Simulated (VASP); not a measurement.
Wanted: the native input for a VASP 6.6.1 run.

| Item | Value |
| --- | --- |
| Task | single point |
| Functional | PBEsol |
| Potentials or basis | VASP PAW PBE potentials, release 64 (Na_pv, C) |
| Cutoff | 520 eV |
| k mesh | 12 × 12 × 6 |
| Occupations | gaussian, width 0.1 eV |
| Spin | no spin polarisation |
| Dipole correction | no |
| Further INCAR settings | ALGO = Normal; EDIFF = 1e-06; NBANDS = 40 |

The structure of NaC12 lies in POSCAR:

```
NaC12
1.0
    4.2923713866      0.0000000000      0.0000000000
   -2.1461856933      3.7173026633      0.0000000000
    0.0000000000      0.0000000000      7.8005156372
Na C
1 12
Direct
    0.0000000000      0.0000000000      0.0000000000
    0.3334063880      0.0000000000      0.7116305778
    0.0000000000      0.3334063880      0.7116305778
    0.6665936120      0.6665936120      0.7116305778
    0.6665936120      0.0000000000      0.7116305778
    0.3334063880      0.3334063880      0.7116305778
    0.0000000000      0.6665936120      0.7116305778
    0.6665936120      0.0000000000      0.2883694222
    0.3334063880      0.3334063880      0.2883694222
    0.0000000000      0.6665936120      0.2883694222
    0.3334063880      0.0000000000      0.2883694222
    0.0000000000      0.3334063880      0.2883694222
    0.6665936120      0.6665936120      0.2883694222
```

One way to write it, as run:

INCAR

```
PREC = Accurate ; ENCUT = 520
EDIFF = 1E-6 ; ISMEAR = 0
SIGMA = 0.1 ; LREAL = F
LASPH = T ; NELM = 60
ALGO = Normal ; ISIF = 2
LWAVE = F ; LCHARG = F
GGA = PS ; NBANDS = 40
```

KPOINTS

```
Automatic mesh
0
Gamma
  12 12 6
```

Potentials or basis: VASP PAW PBE potentials, release 64 (Na_pv, C).

Run with:

```sh
$ cat potpaw_PBE.64/Na_pv/POTCAR potpaw_PBE.64/C/POTCAR > POTCAR
$ mpirun -np 1 vasp_std > vasp.out
```

Results of the run:

The pressure is -0.1 GPa and the largest force is 0.008 eV/Å. The band gap on the k mesh is zero (an odd number of electrons rules out a gap without spin polarisation).

Caveat: the PAW data sets were made with another functional, which shifts forces and pressure a little; an odd number of electrons without spin polarisation forces a metal; a magnetic or distorted state may lie lower.

Wall time 3 min on 1 thread of Intel(R) Xeon(R) 6975P-C (Granite Rapids) (shared host), peak memory 0.38 GiB.
